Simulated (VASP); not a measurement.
**AlAs: elastic constants with r2SCAN**

The system is AlAs.

```xyz
2
Lattice="0.0000 2.8274 2.8274 2.8274 0.0000 2.8274 2.8274 2.8274 0.0000" Properties=species:S:1:pos:R:3 pbc="T T T"
Al    0.0000    0.0000    0.0000
As    4.2411    4.2411    4.2411
```

```json
{"Program": "VASP 6.6.1", "Task": "elastic constants", "Functional": "r2SCAN", "Potentials or basis": "VASP PAW PBE potentials, release 64 (Al, As)", "Cutoff": "550 eV", "k mesh": "8 × 8 × 8", "Occupations": "gaussian, width 0.01 eV", "Spin": "no spin polarisation", "Dipole correction": "no", "Ions in elastic constants": "relaxed", "Further INCAR settings": "ALGO = Normal; EDIFF = 1e-08; NBANDS = 11; IBRION = 6; POTIM = 0.015; NSW = 1; ISIF = 3"}
```

```json
{
 "Elastic constants C11, C12, C44": "121, 60, 59 GPa",
 "Voigt bulk modulus": "80 GPa",
 "Highest phonon frequency at Γ, LO-TO splitting left out": "364 cm⁻¹"
}
```

Phonon frequencies in cm⁻¹ (negative: imaginary):
```tsv
q point	frequencies
(0.000, 0.000, 0.000)	-1 -1 -1 364 364 364
```

Elastic tensor in Voigt notation (GPa, in the Cartesian axes of the cell as first typed):
```
121  60  60   0   0   0
 60 121  60   0   0   0
 60  60 121   0   0   0
  0   0   0  59   0   0
  0   0   0   0  59   0
  0   0   0   0   0  59
```

Clamped-ion elastic tensor (GPa):
```
121  60  60   0   0   0
 60 121  60   0   0   0
 60  60 121   0   0   0
  0   0   0  83   0   0
  0   0   0   0  83   0
  0   0   0   0   0  83
```

Run time: 61 min on 1 thread of Oxide Virtual Turin-like Processor (shared host), peak memory 0.28 GiB.

On the elastic constants: the cell is under a pressure of 0.92 GPa, the mean of the first three numbers on OUTCAR's first "in kB" line. By the convention of its IBRION = 6 tables, VASP leaves the pressure out of the nine constants of the upper-left block (C11, C12, …, C33). The slopes of stress against strain, which give the moduli and decide stability, include it. So 0.92 GPa was added to those nine, and the others, such as C44, are unchanged. That makes C11 121 GPa in place of 120, and the Voigt bulk modulus 80 GPa in place of 79.

Caveat: the PAW data sets were made with another functional, which shifts forces and pressure a little.
